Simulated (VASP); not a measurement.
Here is a VASP 6.6.1 calculation.

File INCAR:

```
SYSTEM = Rb
PREC = Accurate
ENCUT = 520
EDIFF = 1E-7
ISMEAR = -1
SIGMA = 0.05
LREAL = .False.
LASPH = .True.
NELM = 100
ALGO = Fast
ISIF = 2
LWAVE = .False.
LCHARG = .False.
GGA = PE
NBANDS = 10
```

KPOINTS

```
Automatic mesh
0
Gamma
  6 6 6
  0 0 0
```

Contents of POSCAR:

```
Rb
1.0
   -2.9545118615      2.9545118615      2.7308451955
    2.9545118615     -2.9545118615      2.7308451955
    2.9545118615      2.9545118615     -2.7308451955
Rb
1
Direct
    0.0000000000      0.0000000000      0.0000000000
```

Potentials or basis: VASP PAW PBE potentials, release 64 (Rb_sv).

The run is started by

```bash
$ cat potpaw_PBE.64/Rb_sv/POTCAR > POTCAR
$ mpirun -np 1 vasp_std > vasp.out
```

(1) Predict the band gap on the k mesh.

(2) Estimate the pressure.

## Answers

(1) zero (an odd number of electrons rules out a gap without spin polarisation).

(2) -0.1 GPa.

Cost: the PBE single point behind this took 21 s on one MPI rank of Intel Xeon Platinum 8559C (Emerald Rapids). The host was shared with other jobs.
